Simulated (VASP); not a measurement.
A run of VASP 6.6.1 is set up as follows.

INCAR

```
  ALGO = Normal
  EDIFF = 1E-6
  ENCUT = 500
  GGA = PE
  GGA_COMPAT = F
  ISIF = 2
  ISMEAR = 0
  LASPH = T
  LCHARG = F
  LREAL = F
  LWAVE = F
  NBANDS = 26
  NELM = 120
  PREC = Accurate
  SIGMA = 0.15
```

Contents of KPOINTS:

```
k-points
0
Gamma
  4 4 4
```

POSCAR

```
Rb2ZrH4
1.0
   -2.0772154720      2.0772154720      7.5085162198
    2.0772154720     -2.0772154720      7.5085162198
    2.0772154720      2.0772154720     -7.5085162198
Rb Zr H
2 1 4
Direct
    0.6571302813      0.6571302813      0.0000000000
    0.3428697187      0.3428697187      0.0000000000
    0.0000000000      0.0000000000      0.0000000000
    0.8607117643      0.8607117643      0.0000000000
    0.1392882357      0.1392882357      0.0000000000
    0.5000000000      0.0000000000      0.5000000000
    0.0000000000      0.5000000000      0.5000000000
```

Potentials or basis: VASP PAW PBE potentials, release 64 (Rb_sv, Zr_sv, H).

Launch:

```console
$ cat potpaw_PBE.64/Rb_sv/POTCAR potpaw_PBE.64/Zr_sv/POTCAR potpaw_PBE.64/H/POTCAR > POTCAR
$ mpirun -np 1 vasp_std > vasp.out
```

Q: Estimate the pressure.

A: 0.1 GPa.

Q: Estimate the largest force.

A: 0.058 eV/Å.

Forces in eV/Å, atoms in the order of the input:
```
Rb   0.000  0.000 -0.058
Rb   0.000  0.000  0.058
Zr   0.000  0.000  0.000
H    0.000  0.000  0.015
H    0.000  0.000 -0.015
H    0.000  0.000  0.000
H    0.000  0.000  0.000
```

Caveat: the k points lie up to 0.39 Å⁻¹ apart, too coarse for converged energies and pressures of a metal.

Time and hardware: the PBE single point behind this (7 atoms in its input) took 2 min on one MPI rank of Intel Xeon 8481C. The host was shared, so the time is rough.
